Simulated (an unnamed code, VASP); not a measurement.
**Ag: VASP beside the unnamed code**

INCAR

```
SYSTEM = Ag
  ALGO = Normal
  EDIFF = 1E-7
  ENCUT = 520
  GGA = PS
  ISIF = 2
  ISMEAR = -1
  LASPH = .True.
  LCHARG = .False.
  LREAL = .False.
  LWAVE = .False.
  NBANDS = 18
  NELM = 100
  PREC = Accurate
  SIGMA = 0.05
```

KPOINTS

```
k-points
0
Gamma
  9 9 5
  0 0 0
```

File POSCAR:

```
Ag
1.0
    2.9300000000     -0.0586000000      0.0000000000
   -1.5157490887      2.5667544331      0.0000000000
    0.0000000000      0.0000000000      4.7900000000
Ag
2
Direct
    0.6666666667      0.3333333333      0.7500000000
    0.3333333333      0.6666666667      0.2500000000
```

File input.yaml:

```yaml
crystal:
  lattice:
    - [2.93, -0.0586, 0.0]
    - [-1.5157490887, 2.5667544331, 0.0]
    - [0.0, 0.0, 4.79]
  atoms:
    - { symbol: Ag, position: [0.6666666667, 0.3333333333, 0.75] }
    - { symbol: Ag, position: [0.3333333333, 0.6666666667, 0.25] }
hamiltonian:
  xc: pbesol
  pseudopotentials: { kind: paw }
kpoints:
  mp_grid: { grid: [9, 9, 5] }
  band_path:
    path:
      - [[0.0, 0.0, 0.0], [-0.5, 0.5, 0.0], [-0.6661329064, 0.3215055822, 0.0], [-0.5, 0.0, 0.0], [-0.5, 0.0, -0.5], [-0.3338670936, -0.3215055822, -0.5], [0.0, -0.5, -0.5], [0.0, -0.5, 0.0], [-0.3338670936, -0.3215055822, 0.0]]
      - [[-0.6661329064, 0.3215055822, -0.5], [-0.5, 0.5, -0.5], [0.0, 0.0, -0.5]]
      - [[-0.5, 0.5, 0.0], [-0.5, 0.5, -0.5]]
    npoints: 14
scf:
  occupations: { method: fermi_dirac, width: 0.05 }
  n_extra_bands: 6
output:
  forces: true
  stress: true
  eigenvalues: true
  fatbands: true
  write_density: true
  write_potential: true
  elf: true
  volumetric_format: npy
```

Alike in both runs: functional PBEsol; k mesh 9 × 9 × 5; occupations fermi-dirac, width 0.05 eV; no spin polarisation.

|  | VASP | unnamed code |
| --- | --- | --- |
| version | VASP 6.6.1 | unnamed code |
| potentials or method | VASP PAW PBE potentials, release 64 (Ag) | unnamed-code PAW |
| plane-wave cutoff (eV) | 520 | 420 |
| valence electrons in the cell | 22 | 38 |
| task | single point | band structure |

VASP gave:

- gap on the k mesh at the Fermi level (eV): none
- pressure (GPa): -6.7
- traceless stress, the component that is largest in VASP (GPa): 1.97
- rms of the force components (eV/Å): 0.023

Problem. What did the unnamed code give for the same quantities?

Solution. gap on the k mesh at the Fermi level (eV): none; pressure (GPa): -6.6; traceless stress, the component that is largest in VASP (GPa): 1.99; rms of the force components (eV/Å): 0.023.

VASP's potentials were made for PBE, not for PBEsol. Atom by atom the forces differ by 0.000 eV/Å (rms over components). A gap of «none» marks a metal or a gap that the smearing closes. VASP's potentials hold 22 valence electrons a cell and the unnamed code's 38, so a difference there can come from the potentials and not from the codes.

Time and hardware:

|  | VASP | unnamed code |
| --- | --- | --- |
| wall time | not given | 3.9 s |
| run on | 1 core | 2 threads |
| processor | Intel Xeon Platinum 8259CL (Skylake/Cascade Lake) | Intel Xeon 6975P-C (Granite Rapids) |
| launch command | `mpirun -np 1 vasp_std > vasp.out` | `dft run input.yaml --threads 2 --pin off --max-ram 5632MiB --backend cpu --events-out ev --progress --plain --runs-dir out` |

Each time is that of a single run on a host shared with other jobs, which can slow it. A run may also have computed things that aren't shown. The unnamed code was a development build. These times show the scale of the cost.
